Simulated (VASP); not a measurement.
# Lu6ReO12 (R-3) in VASP: single point with PBE

Aim: the single point of Lu6ReO12 with PBE.

Everything below comes from runs of VASP 6.6.1. Logs are shortened: lines on timing, memory, paths and dates and some standing lists are left out, and cuts for length are marked.

### 1 The cell of the first run

It takes space group R-3 (No. 148, trigonal). Conventional cell: a = 9.692 Å, b = 9.692 Å, c = 9.178 Å, α = 90.00°, β = 90.00°, γ = 120.00°. Within 2.9 Å of Lu (site symmetry 1) lie 7 O at 2.16 to 2.71 Å. Re (site symmetry -3) has 6 O at 1.95 Å within 2.6 Å. Within 3.3 Å of O (site symmetry 1) lie 1 Re at 1.95 Å and 3 Lu at 2.33 to 2.71 Å and 9 O at 2.65 to 3.25 Å. Within 3.3 Å of O (site symmetry 1) lie 4 Lu at 2.16 to 2.26 Å and 7 O at 2.72 to 3.25 Å.

### 2 Single point, PBE

The input, INCAR:

```
SYSTEM = Lu6ReO12
PREC = Accurate
ENCUT = 520
EDIFF = 1E-7
ISMEAR = 0
SIGMA = 0.05
LREAL = Auto
LASPH = .True.
NELM = 100
ALGO = Normal
ISIF = 2
LWAVE = .False.
LCHARG = .True.
GGA = PE
LELF = .True.
LVHAR = .True.
NBANDS = 130
```

The input, KPOINTS:

```
regular mesh
0
Gamma
  4 4 4
  0 0 0
```

The input, POSCAR:

```
Lu6ReO12
1.0
    4.8458790445      2.7977695708      3.0592901386
   -4.8458790445      2.7977695708      3.0592901386
    0.0000000000     -5.5955391417      3.0592901386
Lu Re O
6 1 12
Direct
    0.6094608533      0.1436341774      0.3183772838
    0.3183772838      0.6094608533      0.1436341774
    0.1436341774      0.3183772838      0.6094608533
    0.3905391467      0.8563658226      0.6816227162
    0.6816227162      0.3905391467      0.8563658226
    0.8563658226      0.6816227162      0.3905391467
    1.0000000000      0.0000000000      0.0000000000
    0.2968704470      0.9614753106      0.0808180757
    0.0808180757      0.2968704470      0.9614753106
    0.9614753106      0.0808180757      0.2968704470
    0.7031295530      0.0385246894      0.9191819243
    0.9191819243      0.7031295530      0.0385246894
    0.0385246894      0.9191819243      0.7031295530
    0.8226211351      0.4107383602      0.5716791988
    0.5716791988      0.8226211351      0.4107383602
    0.4107383602      0.5716791988      0.8226211351
    0.1773788649      0.5892616398      0.4283208012
    0.4283208012      0.1773788649      0.5892616398
    0.5892616398      0.4283208012      0.1773788649
```

Potentials or basis: VASP PAW PBE potentials, release 64 (Lu, Re, O).

The run is started by

```bash
cat potpaw_PBE.64/Lu/POTCAR potpaw_PBE.64/Re/POTCAR potpaw_PBE.64/O/POTCAR > POTCAR
mpirun -np 1 vasp_std > vasp.out
```

OUTCAR:

```text
SYSTEM = Lu6ReO12
   PREC = Accurate
   ENCUT = 520
   EDIFF = 1E-7
   ISMEAR = 0
   LREAL = Auto
   LASPH = .True.
   NELM = 100
   ISIF = 2
   GGA = PE

 ion  position               nearest neighbor table
   1  0.609  0.144  0.318-  19 2.16  15 2.20  18 2.22  14 2.26   8 2.33  10 2.36  11 2.71   6 3.48
                             5 3.48   4 3.49   2 3.54   3 3.54   7 3.59   6 3.61   5 3.61
   2  0.318  0.609  0.144-  17 2.16  16 2.20  19 2.22  15 2.26   9 2.33   8 2.36  12 2.71   6 3.48
                             4 3.48   5 3.49   1 3.54   3 3.54   7 3.59   6 3.61   4 3.61
   3  0.144  0.318  0.609-  18 2.16  14 2.20  17 2.22  16 2.26  10 2.33   9 2.36  13 2.71   4 3.48
                             5 3.48   6 3.49   1 3.54   2 3.54   7 3.59   4 3.61   5 3.61
   4  0.391  0.856  0.682-  16 2.16  18 2.20  15 2.22  17 2.26  11 2.33  13 2.36   8 2.71   3 3.48
                             2 3.48   1 3.49   5 3.54   6 3.54   7 3.59   3 3.61   2 3.61
   5  0.682  0.391  0.856-  14 2.16  19 2.20  16 2.22  18 2.26  12 2.33  11 2.36   9 2.71   3 3.48
                             1 3.48   2 3.49   4 3.54   6 3.54   7 3.59   3 3.61   1 3.61
   6  0.856  0.682  0.391-  15 2.16  17 2.20  14 2.22  19 2.26  13 2.33  12 2.36  10 2.71   1 3.48
                             2 3.48   3 3.49   4 3.54   5 3.54   7 3.59   1 3.61   2 3.61
   7  0.000  0.000  0.000-   8 1.95  11 1.95   9 1.95  12 1.95  10 1.95  13 1.95   2 3.59   5 3.59
                             4 3.59   1 3.59   3 3.59   6 3.59
   8  0.297  0.961  0.081-   7 1.95   1 2.33   2 2.36   4 2.71
   9  0.081  0.297  0.961-   7 1.95   2 2.33   3 2.36   5 2.71
  10  0.961  0.081  0.297-   7 1.95   3 2.33   1 2.36   6 2.71
  11  0.703  0.039  0.919-   7 1.95   4 2.33   5 2.36   1 2.71
  12  0.919  0.703  0.039-   7 1.95   5 2.33   6 2.36   2 2.71
  13  0.039  0.919  0.703-   7 1.95   6 2.33   4 2.36   3 2.71
  14  0.823  0.411  0.572-   5 2.16   3 2.20   6 2.22   1 2.26
  15  0.572  0.823  0.411-   6 2.16   1 2.20   4 2.22   2 2.26
  16  0.411  0.572  0.823-   4 2.16   2 2.20   5 2.22   3 2.26
  17  0.177  0.589  0.428-   2 2.16   6 2.20   3 2.22   4 2.26
  18  0.428  0.177  0.589-   3 2.16   4 2.20   1 2.22   5 2.26
  19  0.589  0.428  0.177-   1 2.16   5 2.20   2 2.22   6 2.26

  LATTYP: Found a trigonal (rhomboedric) cell.
 ALAT       =     6.3772497550
 COS(alpha) =    -0.1548040108

  Lattice vectors:

 A1 = (   4.8458790445,   2.7977695708,   3.0592901386)
 A2 = (  -4.8458790445,   2.7977695708,   3.0592901386)
 A3 = (   0.0000000000,  -5.5955391417,   3.0592901386)

Analysis of symmetry for initial positions (statically):
=====================================================================
 Subroutine PRICEL returns:
 Original cell was already a primitive cell.

 Routine SETGRP: Setting up the symmetry group for a
 trigonal (rhombohedral) supercell.

 Subroutine GETGRP returns: Found  6 space group operations
 (whereof  6 operations were pure point group operations)
 out of a pool of 12 trial point group operations.

The static configuration has the point symmetry S_6 .

Analysis of symmetry for dynamics (positions and initial velocities):
=====================================================================
 Subroutine PRICEL returns:
 Original cell was already a primitive cell.

 Routine SETGRP: Setting up the symmetry group for a
 trigonal (rhombohedral) supercell.

 Subroutine GETGRP returns: Found  6 space group operations
 (whereof  6 operations were pure point group operations)
 out of a pool of 12 trial point group operations.

The dynamic configuration has the point symmetry S_6 .

 Subroutine INISYM returns: Found  6 space group operations
 (whereof  6 operations are pure point group operations),
 and found     1 'primitive' translations

----------------------------------------------------------------------------------------

                                     Primitive cell

  volume of cell :     248.8608

  direct lattice vectors                    reciprocal lattice vectors
     4.845879045  2.797769571  3.059290139     0.103180454  0.059571263  0.108957738
    -4.845879045  2.797769571  3.059290139    -0.103180454  0.059571263  0.108957738
     0.000000000 -5.595539142  3.059290139     0.000000000 -0.119142526  0.108957738

  length of vectors
     6.377249755  6.377249755  6.377249755     0.161451944  0.161451944  0.161451944

  position of ions in fractional coordinates (direct lattice)
     0.609460853  0.143634177  0.318377284
     0.318377284  0.609460853  0.143634177
     0.143634177  0.318377284  0.609460853
     0.390539147  0.856365823  0.681622716
     0.681622716  0.390539147  0.856365823
     0.856365823  0.681622716  0.390539147
[... 50 lines left out ...]

  Length of vectors
     0.040362986  0.040362986  0.040362986

  Shift w.r.t. Gamma in fractional coordinates (k-lattice)
     0.000000000  0.000000000  0.000000000

 Subroutine IBZKPT returns following result:
 ===========================================

 Found     14 irreducible k-points:

 Following reciprocal coordinates:
            Coordinates               Weight
  0.000000  0.000000  0.000000      1.000000
  0.250000 -0.000000  0.000000      6.000000
  0.500000 -0.000000  0.000000      3.000000
  0.250000  0.250000  0.000000      6.000000
  0.500000  0.250000  0.000000      6.000000
  0.500000 -0.000000 -0.250000      6.000000
 -0.250000  0.250000  0.000000      6.000000
  0.500000  0.500000  0.000000      3.000000
  0.250000  0.250000  0.250000      2.000000
  0.500000  0.250000  0.250000      6.000000
 -0.250000  0.250000  0.250000      6.000000
  0.500000  0.500000  0.250000      6.000000
 -0.250000  0.500000  0.250000      6.000000
  0.500000  0.500000  0.500000      1.000000
   k-points           NKPTS =     14   k-points in BZ     NKDIM =     14   number of bands    NBANDS=    130
   number of dos      NEDOS =    301   number of ions     NIONS =     19
   total plane-waves  NPLWV = 110592
   dimension x,y,z NGX =    48 NGY =   48 NGZ =   48
   dimension x,y,z NGXF=    96 NGYF=   96 NGZF=   96
   ions per type =               6   1  12
   NGX,Y,Z   is equivalent  to a cutoff of  12.51, 12.51, 12.51 a.u.
   NGXF,Y,Z  is equivalent  to a cutoff of  25.03, 25.03, 25.03 a.u.
 SYSTEM =  Lu6ReO12
   PREC   = accura    normal or accurate (medium, high low for compatibility)
   ISTART =      0    job   : 0-new  1-cont  2-samecut
   ICHARG =      2    charge: 1-file 2-atom 10-const
   ISPIN  =      1    spin polarized calculation?
   LNONCOLLINEAR =      F non collinear calculations
   LSORBIT =      F    spin-orbit coupling
   LASPH  =      T    aspherical Exc in radial PAW
   ENCUT  =  520.0 eV  38.22 Ry    6.18 a.u.  11.86 11.86 11.86*2*pi/ulx,y,z
   NELM   =    100;   NELMIN=  2; NELMDL= -5     # of ELM steps
   EDIFF  = 0.1E-06   stopping-criterion for ELM
   LREAL  =      T    real-space projection
   EDIFFG = 0.1E-05   stopping-criterion for IOM
   NSW    =      0    number of steps for IOM
   IBRION =     -1    ionic relax: 0-MD 1-quasi-New 2-CG
   NFREE  =      0    steps in history (QN), initial steepest desc. (CG)
   ISIF   =      2    stress and relaxation
   ISYM   =      2    0-nonsym 1-usesym 2-fastsym
   POTIM  = 0.5000    time-step for ionic-motion
   TEBEG  =    0.0;   TEEND  =   0.0 temperature during run
   PSTRESS=    0.0 pullay stress
   NELECT =     229.0000    total number of electrons
   NUPDOWN=      -1.0000    fix difference up-down
   EMIN   =  10.00;   EMAX   =-10.00  energy-range for DOS
   EFERMI =   0.00;   METHOD = LEGACY
   ISMEAR =     0;   SIGMA  =   0.05  broadening in eV -4-tet -1-fermi 0-gaus
   EFERMI_NEDOS =   21; number of points for ismear=-14 and -15
   IALGO  =     38    algorithm
   IMIX   =      4    mixing-type and parameters
     AMIX     =   0.40;   BMIX     =  1.00
     AMIX_MAG =   1.60;   BMIX_MAG =  1.00
  volume/ion in A,a.u.               =      13.10        88.39
  Fermi-wavevector in a.u.,A,eV,Ry     =   1.592335  3.009077 34.498002  2.535532
  Thomas-Fermi vector in A             =   2.690736
   LORBIT       =      0    0 simple, 1 ext, 2 COOP (PROOUT), +10 PAW based schemes
   GGA     = PE    functional components
   LHFCALC =     F    Hartree Fock is set to
   AEXX    =    0.0000 exact exchange contribution
   IVDW    =     0    specifies the selected vdW correction
   LEPSILON=     F    determine dielectric tensor
   LRPA    =     F    only Hartree local field effects (RPA)
 non-spin polarized calculation
 Gauss-broadening in eV      SIGMA  =   0.05
  energy-cutoff  :      520.00
  volume of cell :      248.86
 maximum number of plane-waves:      6722
   NGX = 23   NGY = 23   NGZ = 23

 number of electron     228.9999988 magnetization

 Free energy of the ion-electron system (eV)
  ---------------------------------------------------
  ext. energy  EPLUGINS =         0.00000000
  ---------------------------------------------------
  free energy    TOTEN  =      -158.02126593 eV

  energy without entropy =     -158.00052365  energy(sigma->0) =     -158.01089479

 E-fermi :   3.5409     XC(G=0): -11.3720

 val. band max:        3.5347379836   @ k =   0.2500  -0.0000   0.0000
 cond. band min:       3.5606685134   @ k =   0.5000  -0.0000  -0.2500
 fundamental gap:      0.0259305298
 Fermi energy:         3.5409169513

 k-point     1 :       0.0000    0.0000    0.0000
  band No.  band energies     occupation
      1     -51.7810      2.00000
      2     -51.7620      2.00000
      3     -51.7620      2.00000
      4     -51.7586      2.00000
      5     -51.7586      2.00000
      6     -51.7563      2.00000
[... 1795 lines left out ...]
    125       8.1215      0.00000
    126       8.1215      0.00000
 [bands above 126 left out]

------------------------ aborting loop because EDIFF is reached ----------------------------------------

  FORCE on cell =-STRESS in cart. coord.  units (eV):
  Direction    XX          YY          ZZ          XY          YZ          ZX
  --------------------------------------------------------------------------------------
  -------------------------------------------------------------------------------------
  Total        2.2015131      2.2015131      2.6526506     -0.0000028     -0.0000000      0.0000000
  in kB       14.1734453     14.1734453     17.0778897     -0.0000178     -0.0000000      0.0000000
  external PRESSURE =      15.1415935 kB  Pullay stress =       0.0000000 kB

 VOLUME and BASIS-vectors are now :
 -----------------------------------------------------------------------------
  energy-cutoff  :      520.00
  volume of cell :      248.86
      direct lattice vectors                 reciprocal lattice vectors
     4.845879045  2.797769571  3.059290139     0.103180454  0.059571263  0.108957738
    -4.845879045  2.797769571  3.059290139    -0.103180454  0.059571263  0.108957738
     0.000000000 -5.595539142  3.059290139     0.000000000 -0.119142526  0.108957738

 POSITION                                       TOTAL-FORCE (eV/Angst)
 -----------------------------------------------------------------------------------
      2.25734      0.32549      3.27794         0.049694      0.044438     -0.036191
     -1.41056      1.79217      3.27794        -0.063331      0.020817     -0.036191
     -0.84678     -2.11766      3.27794         0.013637     -0.065255     -0.036191
     -2.25734     -0.32549      5.89993        -0.049694     -0.044438      0.036191
      1.41056     -1.79217      5.89993         0.063331     -0.020817      0.036191
      0.84678      2.11766      5.89993        -0.013637      0.065255      0.036191
[... 11 lines left out ...]
      1.21603     -1.60263      3.65573        -0.001619      0.025858     -0.007895
      0.77990      1.85443      3.65573        -0.021584     -0.014331     -0.007895
 -----------------------------------------------------------------------------------
    total drift:                                0.000000      0.000000      0.000000

  FREE ENERGIE OF THE ION-ELECTRON SYSTEM (eV)
  ---------------------------------------------------
  free  energy   TOTEN  =      -158.0212659323 eV

  energy  without entropy=     -158.0005236501  energy(sigma->0) =     -158.01089479
```

Run time: 29 min. Hardware: 1 thread of AMD EPYC 7R43 (Zen 3), shared host; peak memory 0.46 GiB.

Results:

- Free energy: -158.0213 eV
- Pressure: 1.5 GPa
- Largest force: 0.262 eV/Å
- Band gap on the k mesh: zero (an odd number of electrons rules out a gap without spin polarisation)

Forces in eV/Å, atoms in the order of the input:
```
Lu   0.050  0.044 -0.036
Lu  -0.063  0.021 -0.036
Lu   0.014 -0.065 -0.036
Lu  -0.050 -0.044  0.036
Lu   0.063 -0.021  0.036
Lu  -0.014  0.065  0.036
Re   0.000  0.000  0.000
O    0.147  0.038  0.213
O   -0.107  0.108  0.213
O   -0.040 -0.146  0.213
O   -0.147 -0.038 -0.213
O    0.107 -0.108 -0.213
O    0.040  0.146 -0.213
O   -0.023  0.012  0.008
O    0.002 -0.026  0.008
O    0.022  0.014  0.008
O    0.023 -0.012 -0.008
O   -0.002  0.026 -0.008
O   -0.022 -0.014 -0.008
```

Caveat: spin-orbit coupling is left out, which moves the levels of the heavy elements; an odd number of electrons without spin polarisation forces a metal; a magnetic or distorted state may lie lower.

The gap in the log of VASP goes by the Fermi energy; the results here count the filled bands.